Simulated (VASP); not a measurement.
Wanted: the native input for a VASP 6.6.1 run.

```yaml
Task: relaxation of cell and atoms
Functional: PBE
Potentials_or_basis: VASP PAW PBE potentials, release 64 (Sb, P)
Cutoff: 600 eV
k_mesh: 12 × 12 × 8
Occupations: gaussian, width 0.1 eV
Spin: no spin polarisation
Dipole_correction: no
Further_INCAR_settings: ALGO = Normal; EDIFF = 1e-07; IBRION = 2; EDIFFG = -0.01; NSW = 100; ISIF = 3
```

The structure of SbP5 lies in POSCAR:

```
SbP5
1.0
    4.9652207913      0.0000000000      0.0000000000
   -2.4826103956      4.3000073406      0.0000000000
    0.0000000000      0.0000000000      4.8702605450
Sb P
1 5
Direct
    0.0000000000      0.0000000000      0.0000000000
    0.5000000000      0.0000000000      0.5000000000
    0.5000000000      0.5000000000      0.5000000000
    0.0000000000      0.5000000000      0.5000000000
    0.3333333333      0.6666666667      0.0000000000
    0.6666666667      0.3333333333      0.0000000000
```

The cell was generated, and may not be a known phase.

The input as run:

INCAR

```
PREC     = Accurate       # precision mode
ENCUT    = 600            # plane-wave cutoff, eV
EDIFF    = 1E-7           # SCF threshold, eV
ISMEAR   = 0              # smearing method
SIGMA    = 0.1            # smearing width, eV
LREAL    = False          # projectors in reciprocal space
LASPH    = True           # aspherical terms in the spheres
NELM     = 60             # most SCF steps
ALGO     = Normal         # electronic algorithm
ISIF     = 3              # what is computed and relaxed
LWAVE    = False          # write WAVECAR
LCHARG   = False          # write CHGCAR
GGA      = PE             # functional
IBRION   = 2              # ionic algorithm
NSW      = 100            # ionic steps
EDIFFG   = -0.01          # ionic threshold
```

KPOINTS

```
Automatic mesh
0
Gamma
  12 12 8
```

Potentials or basis: VASP PAW PBE potentials, release 64 (Sb, P).

The run is started by

```bash
$ cat potpaw_PBE.64/Sb/POTCAR potpaw_PBE.64/P/POTCAR > POTCAR
$ mpirun -np 1 vasp_std > vasp.out
```

It gave:

```
Relaxed volume                        : 17.15 Å³/atom
Relaxed cell                          : a = 5.036 Å, b = 5.036 Å, c = 4.684 Å, α = 90.00°, β = 90.00°, γ = 120.00°
Space group after relaxing (to 0.1 Å) : P6/mmm (No. 191)
Energy gained by relaxing             : 5.1 meV/atom
Ionic steps                           : 9
Pressure after relaxing               : 0.0 GPa
Band gap on the k mesh                : zero (bands 15 and 16 overlap by 2.26 eV)
```

Caveat: spin-orbit coupling is left out, which moves the levels of the heavy elements.

It took 9.8 min on 1 thread of Intel(R) Xeon(R) 6975P-C (Granite Rapids) (shared host), peak memory 0.37 GiB.
